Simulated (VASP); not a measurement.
The system is TiSi.

```
Ti Si
1.0
     3.79895    0.00000    0.00000
     0.00000    1.80670    2.13948
     0.00000   -1.80670    2.13948
Ti Si
1 1
Direct
  0.00000 0.04484 0.04484
  0.50000 0.55666 0.55666
```

| Item | Value |
| --- | --- |
| Program | VASP 6.6.1 |
| Task | relaxation of cell and atoms |
| Functional | PBEsol |
| Potentials or basis | VASP PAW PBE potentials, release 64 (Ti_sv, Si) |
| Cutoff | 500 eV |
| k mesh | 4 × 5 × 5, shifted |
| Occupations | methfessel-paxton, width 0.2 eV |
| Spin | no spin polarisation |

At the start: pressure -3.7 GPa; volume 14.68 Å³/atom.

Where does the relaxation end?

Over 13 steps the energy falls by 7.8 meV/atom and the volume is 14.35 Å³/atom (-2.3 %); space group Amm2 (No. 38, to 0.1 Å) before, Cmmm (No. 65, to 0.1 Å).

The path:
```csv
step,energy change (eV),largest force (eV/Å),pressure (GPa),volume (Å³)
1,0.0000,0.0592,-3.65,29.37
2,-0.0053,0.0655,3.95,27.96
3,-0.0124,0.0632,0.50,28.56
4,-0.0142,0.0540,0.21,28.65
5,-0.0146,0.0458,-0.05,28.73
6,-0.0146,0.0463,-0.05,28.73
7,-0.0149,0.0394,-0.02,28.72
8,-0.0153,0.0185,0.08,28.69
9,-0.0154,0.0082,0.14,28.68
10,-0.0154,0.0023,-0.39,28.78
11,-0.0155,0.0023,-0.15,28.73
12,-0.0155,0.0028,0.15,28.67
13,-0.0155,0.0003,0.01,28.70
```

Final structure:
```xyz
2
Lattice="3.7181 0.0000 0.0000 0.0000 1.7925 2.1533 0.0000 -1.7925 2.1533" Properties=species:S:1:pos:R:3 pbc="T T T"
Ti    0.0000    0.0000    0.2187
Si    1.8591    0.0000    2.3717
```

Caveat: the k points lie up to 0.46 Å⁻¹ apart in the final cell, too coarse for converged energies and pressures of a metal; the PAW data sets were made with another functional, which shifts forces and pressure a little.

Cost: the PBEsol cell relaxation behind this (2 atoms in its input) needed 62 s (wall time) on one MPI rank of Intel Xeon (Emerald Rapids). Command: `mpirun -np 1 vasp_std > vasp.out`. The host was shared with other jobs, which can slow a run.
